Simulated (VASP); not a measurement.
Mg5O: single point with PBE

The system is Mg5O.

```
CELL_PARAMETERS angstrom
5.65468 0.00000 0.00000
-2.82734 4.89710 0.00000
0.00000 0.00000 6.73559
ATOMIC_POSITIONS crystal
Mg 0.00000 0.00000 0.71272
Mg 0.00000 0.00000 0.28728
Mg 0.50000 0.00000 0.00000
Mg 0.00000 0.50000 0.00000
Mg 0.50000 0.50000 0.00000
O 0.00000 0.00000 0.00000
```

The cell was generated, and may not be a known phase.

* Program: VASP 6.6.1
* Task: single point
* Functional: PBE
* Potentials or basis: VASP PAW PBE potentials, release 64 (Mg, O)
* Cutoff: 520 eV
* k mesh: 6 × 6 × 4
* Occupations: gaussian, width 0.1 eV
* Spin: collinear spin, ferromagnetic start
* Starting moments: [0.0, 0.0, 0.0, 0.0, 0.0, 1.0] μB

- Pressure: 0.0 GPa
- Largest force: 0.014 eV/Å
- Band gap on the k mesh: zero (filled and empty bands overlap)
- Net moment: 0.00 μB per cell
- Valence electrons inside the program's atomic spheres: Mg 0.35, 0.36 (each value once); O 4.96

Forces on the atoms (eV/Å):
```
Mg   0.000  0.000  0.014
Mg   0.000  0.000 -0.014
Mg   0.000  0.000  0.000
Mg   0.000  0.000  0.000
Mg   0.000  0.000  0.000
O    0.000  0.000  0.000
```

Stress tensor (GPa, compression positive):
```
 0.00  0.00  0.00
 0.00  0.00  0.00
 0.00  0.00 -0.12
```

Levels at points of the mesh, in eV from the Fermi level:
Spin up:
```csv
k point,band 6,band 7,band 8,band 9,band 10,band 11
"(0.00, 0.00, 0.00)",-1.65,-0.67,-0.39,1.02,1.02,2.14
"(0.50, 0.00, 0.00)",-2.15,-1.50,-0.01,0.80,0.85,1.18
"(0.00, 0.00, 0.50)",-2.34,-0.36,1.14,1.14,1.20,2.01
"(0.50, 0.00, 0.50)",-2.06,-1.63,-0.86,0.09,1.23,1.35
```
Spin down:
```
           k point  band 6  band 7  band 8  band 9  band 10  band 11
(0.00, 0.00, 0.00)   -1.65   -0.66   -0.39    1.02     1.02     2.14
(0.50, 0.00, 0.00)   -2.15   -1.50   -0.01    0.80     0.85     1.18
(0.00, 0.00, 0.50)   -2.34   -0.36    1.14    1.14     1.20     2.01
(0.50, 0.00, 0.50)   -2.06   -1.62   -0.86    0.09     1.23     1.35
```

Wall time 95 s on 1 thread of Intel(R) Xeon(R) 6975P-C (Granite Rapids), on a shared host, peak memory 0.39 GiB.
